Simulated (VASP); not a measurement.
Here is a VASP 6.6.1 calculation.

INCAR

```
SYSTEM = Re
ALGO = Normal ; EDIFF = 1E-6
ENCUT = 600 ; GGA = CA
GGA_COMPAT = .False. ; ISIF = 2
ISMEAR = 0 ; LASPH = .True.
LCHARG = .False. ; LREAL = .False.
LWAVE = .False. ; NBANDS = 10
NELM = 120 ; PREC = Accurate
SIGMA = 0.1
```

Contents of KPOINTS:

```
k-points
0
Gamma
  8 8 8
  0 0 0
```

POSCAR

```
Re
1.0
    0.0000000000      1.9750000000      1.9750000000
    1.9750000000      0.0000000000      1.9750000000
    1.9750000000      1.9750000000      0.0000000000
Re
1
Direct
    0.0000000000      0.0000000000      0.0000000000
```

Potentials or basis: VASP PAW LDA potentials, release 64 (Re).

Launch:

```sh
$ cat potpaw_LDA.64/Re/POTCAR > POTCAR
$ mpirun -np 1 vasp_std > vasp.out
```

Problem. What does it give for the pressure?

Solution. -23.4 GPa.

Problem. Estimate the band gap on the k mesh.

Solution. Zero (an odd number of electrons rules out a gap without spin polarisation).

Caveat: the cell stands under tension; spin-orbit coupling is left out, which moves the levels of the heavy elements.

The LDA single point behind this took 2.7 s on one MPI rank of Intel Xeon 8481C. The host was shared with other jobs.
